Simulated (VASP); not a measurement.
Here is a VASP 6.6.1 calculation.

The input INCAR:

```
SYSTEM = NiO
PREC     = Accurate       ! precision mode
ENCUT    = 600            ! plane-wave cutoff, eV
EDIFF    = 1E-6           ! SCF threshold, eV
ISMEAR   = -1             ! smearing method
SIGMA    = 0.001          ! smearing width, eV
LREAL    = .FALSE.        ! projectors in reciprocal space
LASPH    = .TRUE.         ! aspherical terms in the spheres
NELM     = 200            ! most SCF steps
ALGO     = Normal         ! electronic algorithm
ISIF     = 2              ! what is computed and relaxed
LWAVE    = .FALSE.        ! write WAVECAR
LCHARG   = .TRUE.         ! write CHGCAR
ISPIN    = 2              ! spin polarisation
MAGMOM   = 2 0            ! initial moments
LORBIT   = 11             ! projections on sites
LMAXMIX  = 4              ! l up to which the mixer works
LDAU     = .TRUE.         ! DFT+U
LDAUTYPE = 2            
LDAUL    = 2 -1           ! shell
LDAUU    = 6.2 0          ! U, eV
LDAUJ    = 0 0          
LDAUPRINT= 1            
GGA      = PS             ! functional
LELF     = .TRUE.         ! ELF
LVHAR    = .TRUE.       
NBANDS   = 19             ! bands
GGA_COMPAT= .FALSE.
```

The input KPOINTS:

```
Automatic mesh
0
G
  8 8 8
  0 0 0
```

File POSCAR:

```
NiO
1.0
    0.0000000000      2.0842000000      2.0842000000
    2.0842000000      0.0000000000      2.0842000000
    2.0842000000      2.0842000000      0.0000000000
Ni O
1 1
Direct
    0.5000000000      0.5000000000      0.5000000000
    0.0000000000      0.0000000000      0.0000000000
```

Potentials or basis: VASP PAW PBE potentials, release 64 (Ni, O).

Launch:

```bash
$ cat potpaw_PBE.64/Ni/POTCAR potpaw_PBE.64/O/POTCAR > POTCAR
$ mpirun -np 1 vasp_std > vasp.out
```

Predict the net moment.

2.00 μB per cell.

What does it give for the site moments?

Ni +1.81; O +0.18 μB.

Predict the band gap on the k mesh.

2.28 eV (least direct gap 3.17 eV).

What does it give for the pressure?

-6.7 GPa.

Eigenvalues of the final occupation matrices:
```tsv
site	spin	trace	eigenvalues
site 1 d	1	5.03	0.98 0.98 0.98 1.04 1.04
site 1 d	2	3.24	0.15 0.15 0.98 0.98 0.98
```

Caveat: the cell stands under tension; the PAW data sets were made with another functional, which shifts forces and pressure a little; a cell with one magnetic atom can't hold antiferromagnetic order, which such compounds often take. The state reached can hang on the start; a lower one may exist.

Timing: the PBEsol+U single point behind this (2 atoms in its input) needed 18 s (wall time) on one MPI rank of Intel Xeon 8481C. The host was shared, so the time is rough.
